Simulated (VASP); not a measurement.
# Sr (Fd-3m) in VASP: a series of runs

The runs below take Sr through single point, with PBEsol.

Everything below comes from runs of VASP 6.6.1. Logs are shortened: lines on timing, memory, paths and dates and some standing lists are left out, and cuts for length are marked.

**1. The cell of the first run**

It takes space group Fd-3m (No. 227, cubic). Conventional cell: a = 9.116 Å, b = 9.116 Å, c = 9.116 Å, α = 90.00°, β = 90.00°, γ = 90.00°. Sr (site symmetry -43m) has 4 Sr at 3.95 Å within 5.2 Å.

This isn't the form of Sr at room conditions, which is fcc.

**2. Single point, PBEsol**

INCAR

```
SYSTEM = Sr
PREC     = Accurate       ! precision mode
ENCUT    = 520            ! plane-wave cutoff, eV
EDIFF    = 1E-7           ! SCF threshold, eV
ISMEAR   = -1             ! smearing method
SIGMA    = 0.05           ! smearing width, eV
LREAL    = .False.        ! projectors in reciprocal space
LASPH    = .True.         ! aspherical terms in the spheres
NELM     = 60             ! most SCF steps
ALGO     = Normal         ! electronic algorithm
ISIF     = 2              ! what is computed and relaxed
LWAVE    = .False.        ! write WAVECAR
LCHARG   = .False.        ! write CHGCAR
GGA      = PS             ! functional
NBANDS   = 17             ! bands
```

KPOINTS

```
regular mesh
0
Gamma
  9 9 9
  0 0 0
```

POSCAR

```
Sr
1.0
    0.0000000000      4.5578071545      4.5578071545
    4.5578071545      0.0000000000      4.5578071545
    4.5578071545      4.5578071545      0.0000000000
Sr
2
Direct
   -0.1250000000     -0.1250000000     -0.1250000000
    0.1250000000      0.1250000000      0.1250000000
```

Potentials or basis: VASP PAW PBE potentials, release 64 (Sr_sv).

Run with:

```bash
> cat potpaw_PBE.64/Sr_sv/POTCAR > POTCAR
> mpirun -np 1 vasp_std > vasp.out
```

OUTCAR:

```text
SYSTEM = Sr
   PREC = Accurate
   ENCUT = 520
   EDIFF = 1E-7
   ISMEAR = -1
   LREAL = .False.
   LASPH = .True.
   NELM = 60
   ISIF = 2
   GGA = PS

 ion  position               nearest neighbor table
   1  0.875  0.875  0.875-   2 3.95   2 3.95   2 3.95   2 3.95
   2  0.125  0.125  0.125-   1 3.95   1 3.95   1 3.95   1 3.95

  LATTYP: Found a face centered cubic cell.
 ALAT       =     9.1156143090

  Lattice vectors:

 A1 = (   0.0000000000,   4.5578071545,   4.5578071545)
 A2 = (   4.5578071545,   0.0000000000,   4.5578071545)
 A3 = (   4.5578071545,   4.5578071545,   0.0000000000)

Analysis of symmetry for initial positions (statically):
=====================================================================
 Subroutine PRICEL returns:
 Original cell was already a primitive cell.

 Routine SETGRP: Setting up the symmetry group for a
 face centered cubic supercell.

 Subroutine GETGRP returns: Found 48 space group operations
 (whereof 12 operations were pure point group operations)
 out of a pool of 48 trial point group operations.

The static configuration has the point symmetry D_3d.
 The point group associated with its full space group is O_h .

Analysis of symmetry for dynamics (positions and initial velocities):
=====================================================================
 Subroutine PRICEL returns:
 Original cell was already a primitive cell.

 Routine SETGRP: Setting up the symmetry group for a
 face centered cubic supercell.

 Subroutine GETGRP returns: Found 48 space group operations
 (whereof 12 operations were pure point group operations)
 out of a pool of 48 trial point group operations.

The dynamic configuration has the point symmetry D_3d.
 The point group associated with its full space group is O_h .

 Subroutine INISYM returns: Found 48 space group operations
 (whereof 12 operations are pure point group operations),
 and found     1 'primitive' translations

----------------------------------------------------------------------------------------

                                     Primitive cell

  volume of cell :     189.3642

  direct lattice vectors                    reciprocal lattice vectors
     0.000000000  4.557807154  4.557807154    -0.109701877  0.109701877  0.109701877
     4.557807154  0.000000000  4.557807154     0.109701877 -0.109701877  0.109701877
     4.557807154  4.557807154  0.000000000     0.109701877  0.109701877 -0.109701877

  length of vectors
     6.445712693  6.445712693  6.445712693     0.190009225  0.190009225  0.190009225

  position of ions in fractional coordinates (direct lattice)
     0.875000000  0.875000000  0.875000000
     0.125000000  0.125000000  0.125000000

  ion indices of the primitive-cell ions
   primitive index   ion index
                 1           1
                 2           2

----------------------------------------------------------------------------------------

 KPOINTS: regular mesh

Automatic generation of k-mesh.
 Grid dimensions read from file:
 generate k-points for:    9    9    9

 Generating k-lattice:

  Cartesian coordinates                     Fractional coordinates (reciprocal lattice)
    -0.012189097  0.012189097  0.012189097     0.111111111  0.000000000  0.000000000
     0.012189097 -0.012189097  0.012189097     0.000000000  0.111111111  0.000000000
     0.012189097  0.012189097 -0.012189097     0.000000000  0.000000000  0.111111111

  Length of vectors
     0.021112136  0.021112136  0.021112136

  Shift w.r.t. Gamma in fractional coordinates (k-lattice)
     0.000000000  0.000000000  0.000000000

 Subroutine IBZKPT returns following result:
 ===========================================

 Found     35 irreducible k-points:

 Following reciprocal coordinates:
            Coordinates               Weight
  0.000000  0.000000  0.000000      1.000000
  0.111111  0.000000  0.000000      8.000000
  0.222222  0.000000  0.000000      8.000000
  0.333333  0.000000  0.000000      8.000000
  0.444444  0.000000  0.000000      8.000000
  0.111111  0.111111  0.000000      6.000000
[... 16 lines left out ...]
 -0.333333  0.333333  0.000000     12.000000
  0.444444  0.444444  0.000000      6.000000
 [... further k-points ...]
   k-points           NKPTS =     35   k-points in BZ     NKDIM =     35   number of bands    NBANDS=     17
   number of dos      NEDOS =    301   number of ions     NIONS =      2
   total plane-waves  NPLWV = 110592
   dimension x,y,z NGX =    48 NGY =   48 NGZ =   48
   dimension x,y,z NGXF=    96 NGYF=   96 NGZF=   96
   ions per type =               2
   NGX,Y,Z   is equivalent  to a cutoff of  12.38, 12.38, 12.38 a.u.
   NGXF,Y,Z  is equivalent  to a cutoff of  24.76, 24.76, 24.76 a.u.
 SYSTEM =  Sr
   PREC   = accura    normal or accurate (medium, high low for compatibility)
   ISTART =      0    job   : 0-new  1-cont  2-samecut
   ICHARG =      2    charge: 1-file 2-atom 10-const
   ISPIN  =      1    spin polarized calculation?
   LNONCOLLINEAR =      F non collinear calculations
   LSORBIT =      F    spin-orbit coupling
   LASPH  =      T    aspherical Exc in radial PAW
   ENCUT  =  520.0 eV  38.22 Ry    6.18 a.u.  11.98 11.98 11.98*2*pi/ulx,y,z
   NELM   =     60;   NELMIN=  2; NELMDL= -5     # of ELM steps
   EDIFF  = 0.1E-06   stopping-criterion for ELM
   LREAL  =      F    real-space projection
   EDIFFG = 0.1E-05   stopping-criterion for IOM
   NSW    =      0    number of steps for IOM
   IBRION =     -1    ionic relax: 0-MD 1-quasi-New 2-CG
   NFREE  =      0    steps in history (QN), initial steepest desc. (CG)
   ISIF   =      2    stress and relaxation
   ISYM   =      2    0-nonsym 1-usesym 2-fastsym
   POTIM  = 0.5000    time-step for ionic-motion
   TEBEG  =    0.0;   TEEND  =   0.0 temperature during run
   PSTRESS=    0.0 pullay stress
   NELECT =      20.0000    total number of electrons
   NUPDOWN=      -1.0000    fix difference up-down
   EMIN   =  10.00;   EMAX   =-10.00  energy-range for DOS
   EFERMI =   0.00;   METHOD = LEGACY
   ISMEAR =    -1;   SIGMA  =   0.05  broadening in eV -4-tet -1-fermi 0-gaus
   EFERMI_NEDOS =   21; number of points for ismear=-14 and -15
   IALGO  =     38    algorithm
   IMIX   =      4    mixing-type and parameters
     AMIX     =   0.40;   BMIX     =  1.00
     AMIX_MAG =   1.60;   BMIX_MAG =  1.00
  volume/ion in A,a.u.               =      94.68       638.95
  Fermi-wavevector in a.u.,A,eV,Ry     =   0.773842  1.462349  8.147593  0.598831
  Thomas-Fermi vector in A             =   1.875772
   LORBIT       =      0    0 simple, 1 ext, 2 COOP (PROOUT), +10 PAW based schemes
   GGA     = PS    functional components
   LHFCALC =     F    Hartree Fock is set to
   AEXX    =    0.0000 exact exchange contribution
   IVDW    =     0    specifies the selected vdW correction
   LEPSILON=     F    determine dielectric tensor
   LRPA    =     F    only Hartree local field effects (RPA)
 non-spin polarized calculation
  energy-cutoff  :      520.00
  volume of cell :      189.36
 maximum number of plane-waves:      5118
   NGX = 23   NGY = 23   NGZ = 23

 number of electron      20.0000000 magnetization

 Free energy of the ion-electron system (eV)
  ---------------------------------------------------
  ext. energy  EPLUGINS =         0.00000000
  ---------------------------------------------------
  free energy    TOTEN  =        -1.60421047 eV

  energy without entropy =       -1.56963520  energy(sigma->0) =       -1.58692284

 E-fermi :  -0.1048     XC(G=0):  -5.7879

 val. band max:       -0.1054207318   @ k =   0.3333   0.1111   0.0000
 cond. band min:      -0.1019040758   @ k =  -0.4444   0.4444   0.0000
 fundamental gap:      0.0035166559
 Fermi energy:        -0.1047875358

 k-point     1 :       0.0000    0.0000    0.0000
  band No.  band energies     occupation
      1     -37.5444      2.00000
      2     -37.5186      2.00000
      3     -19.5646      2.00000
      4     -19.5646      2.00000
      5     -19.5646      2.00000
      6     -19.4508      2.00000
[... 9 lines left out ...]
     16       1.4058      0.00000
     17       1.4058      0.00000

 k-point     2 :       0.1111    0.0000    0.0000
  band No.  band energies     occupation
      1     -37.5439      2.00000
      2     -37.5192      2.00000
      3     -19.5660      2.00000
      4     -19.5660      2.00000
      5     -19.5639      2.00000
      6     -19.4516      2.00000
[... 9 lines left out ...]
     16       1.4115      0.00000
     17       1.4115      0.00000

 k-point     3 :       0.2222    0.0000    0.0000
  band No.  band energies     occupation
      1     -37.5423      2.00000
      2     -37.5208      2.00000
      3     -19.5693      2.00000
      4     -19.5693      2.00000
      5     -19.5623      2.00000
      6     -19.4539      2.00000
[... 9 lines left out ...]
     16       1.4607      0.00000
     17       1.4607      0.00000

 k-point     4 :       0.3333    0.0000    0.0000
  band No.  band energies     occupation
      1     -37.5401      2.00000
      2     -37.5230      2.00000
      3     -19.5729      2.00000
      4     -19.5729      2.00000
      5     -19.5603      2.00000
      6     -19.4564      2.00000
[... 9 lines left out ...]
     16       1.5998      0.00000
     17       1.5998      0.00000

 k-point     5 :       0.4444    0.0000    0.0000
  band No.  band energies     occupation
      1     -37.5383      2.00000
      2     -37.5248      2.00000
      3     -19.5751      2.00000
      4     -19.5751      2.00000
      5     -19.5590      2.00000
      6     -19.4581      2.00000
[... 9 lines left out ...]
     16       1.7584      0.00000
     17       1.7584      0.00000

 k-point     6 :       0.1111    0.1111    0.0000
  band No.  band energies     occupation
      1     -37.5437      2.00000
      2     -37.5194      2.00000
      3     -19.5675      2.00000
      4     -19.5675      2.00000
      5     -19.5613      2.00000
      6     -19.4544      2.00000
[... 9 lines left out ...]
     16       1.4010      0.00000
     17       1.4010      0.00000

 k-point     7 :       0.2222    0.1111    0.0000
  band No.  band energies     occupation
      1     -37.5424      2.00000
      2     -37.5207      2.00000
      3     -19.5710      2.00000
      4     -19.5709      2.00000
      5     -19.5580      2.00000
      6     -19.4580      2.00000
[... 9 lines left out ...]
     16       1.4254      0.00000
     17       1.4275      0.00000

 k-point     8 :       0.3333    0.1111    0.0000
  band No.  band energies     occupation
      1     -37.5403      2.00000
      2     -37.5227      2.00000
      3     -19.5750      2.00000
      4     -19.5745      2.00000
      5     -19.5547      2.00000
      6     -19.4618      2.00000
[... 9 lines left out ...]
     16       1.5228      0.00000
     17       1.5673      0.00000
[... 203 lines left out ...]
      1     -37.5391      2.00000
      2     -37.5239      2.00000
      3     -19.5815      2.00000
      4     -19.5736      2.00000
      5     -19.5494      2.00000
      6     -19.4672      2.00000
[... 9 lines left out ...]
     16       1.5089      0.00000
     17       1.7820      0.00000

 k-point    20 :       0.3333    0.3333    0.0000
  band No.  band energies     occupation
      1     -37.5380      2.00000
      2     -37.5251      2.00000
      3     -19.5815      2.00000
      4     -19.5815      2.00000
      5     -19.5369      2.00000
      6     -19.4802      2.00000
[... 9 lines left out ...]
     16       1.3857      0.00000
     17       1.3857      0.00000

 k-point    21 :       0.4444    0.3333    0.0000
  band No.  band energies     occupation
      1     -37.5358      2.00000
      2     -37.5272      2.00000
      3     -19.5847      2.00000
      4     -19.5836      2.00000
      5     -19.5286      2.00000
      6     -19.4887      2.00000
[... 9 lines left out ...]
     16       1.4627      0.00000
     17       1.6718      0.00000

 k-point    22 :      -0.4444    0.3333    0.0000
  band No.  band energies     occupation
      1     -37.5340      2.00000
      2     -37.5291      2.00000
      3     -19.5875      2.00000
      4     -19.5833      2.00000
      5     -19.5235      2.00000
      6     -19.4937      2.00000
[... 9 lines left out ...]
     16       1.6818      0.00000
     17       1.7976      0.00000

 k-point    23 :      -0.3333    0.3333    0.0000
  band No.  band energies     occupation
      1     -37.5348      2.00000
      2     -37.5283      2.00000
      3     -19.5880      2.00000
      4     -19.5809      2.00000
      5     -19.5295      2.00000
      6     -19.4875      2.00000
[... 9 lines left out ...]
     16       1.6885      0.00000
     17       1.9978      0.00000

 k-point    24 :       0.4444    0.4444    0.0000
  band No.  band energies     occupation
      1     -37.5338      2.00000
      2     -37.5293      2.00000
      3     -19.5858      2.00000
      4     -19.5858      2.00000
      5     -19.5187      2.00000
      6     -19.4989      2.00000
[... 9 lines left out ...]
     16       1.3901      0.00000
     17       1.7102      0.00000

 [... further k-points ...]

------------------------ aborting loop because EDIFF is reached ----------------------------------------

  FORCE on cell =-STRESS in cart. coord.  units (eV):
  Direction    XX          YY          ZZ          XY          YZ          ZX
  --------------------------------------------------------------------------------------
  -------------------------------------------------------------------------------------
  Total        0.3537464      0.3537464      0.3537464      0.0000000      0.0000000     -0.0000000
  in kB        2.9929868      2.9929868      2.9929868      0.0000000      0.0000000     -0.0000000
  external PRESSURE =       2.9929868 kB  Pullay stress =       0.0000000 kB

 VOLUME and BASIS-vectors are now :
 -----------------------------------------------------------------------------
  energy-cutoff  :      520.00
  volume of cell :      189.36
      direct lattice vectors                 reciprocal lattice vectors
     0.000000000  4.557807154  4.557807154    -0.109701877  0.109701877  0.109701877
     4.557807154  0.000000000  4.557807154     0.109701877 -0.109701877  0.109701877
     4.557807154  4.557807154  0.000000000     0.109701877  0.109701877 -0.109701877

 POSITION                                       TOTAL-FORCE (eV/Angst)
 -----------------------------------------------------------------------------------
      7.97616      7.97616      7.97616        -0.000000     -0.000000     -0.000000
      1.13945      1.13945      1.13945         0.000000      0.000000      0.000000
 -----------------------------------------------------------------------------------
    total drift:                                0.000000      0.000000      0.000000

  FREE ENERGIE OF THE ION-ELECTRON SYSTEM (eV)
  ---------------------------------------------------
  free  energy   TOTEN  =        -1.6042104716 eV

  energy  without entropy=       -1.5696351996  energy(sigma->0) =       -1.58692284
```

Run time: 1.9 min. Hardware: 1 thread of Intel Xeon 8481C, shared host; peak memory 0.35 GiB.

Results:

| Quantity | Value |
| --- | --- |
| Free energy | -1.6042 eV |
| Pressure | 0.3 GPa |
| Band gap on the k mesh | zero (bands 10 and 11 overlap by 0.85 eV) |

Caveat: the PAW data sets were made with another functional, which shifts forces and pressure a little.

**3. Single point, PBEsol**

INCAR is that of step 2.

KPOINTS is that of step 2.

POSCAR is that of step 2.

Potentials or basis: VASP PAW PBE potentials, release 64 (Sr_sv).

Run with:

```bash
> cat potpaw_PBE.64/Sr_sv/POTCAR > POTCAR
> mpirun -np 1 vasp_std > vasp.out
```

Wall time 2.5 min (1 thread of Oxide Virtual Turin-like, shared host); peak memory 0.32 GiB.

The run converged. Its results:

```yaml
Free_energy: -1.6042 eV
Pressure: 0.3 GPa
Band_gap_on_the_k_mesh: zero (bands 10 and 11 overlap by 0.85 eV)
```

Levels at points of the mesh, in eV from the Fermi level:
| k point | band 7 | band 8 | band 9 | band 10 | band 11 | band 12 | band 13 | band 14 |
| --- | --- | --- | --- | --- | --- | --- | --- | --- |
| (0.00, 0.00, 0.00) | -19.35 | -19.35 | -2.83 | 0.72 | 0.72 | 0.72 | 0.85 | 0.85 |

Caveat: the PAW data sets were made with another functional, which shifts forces and pressure a little.
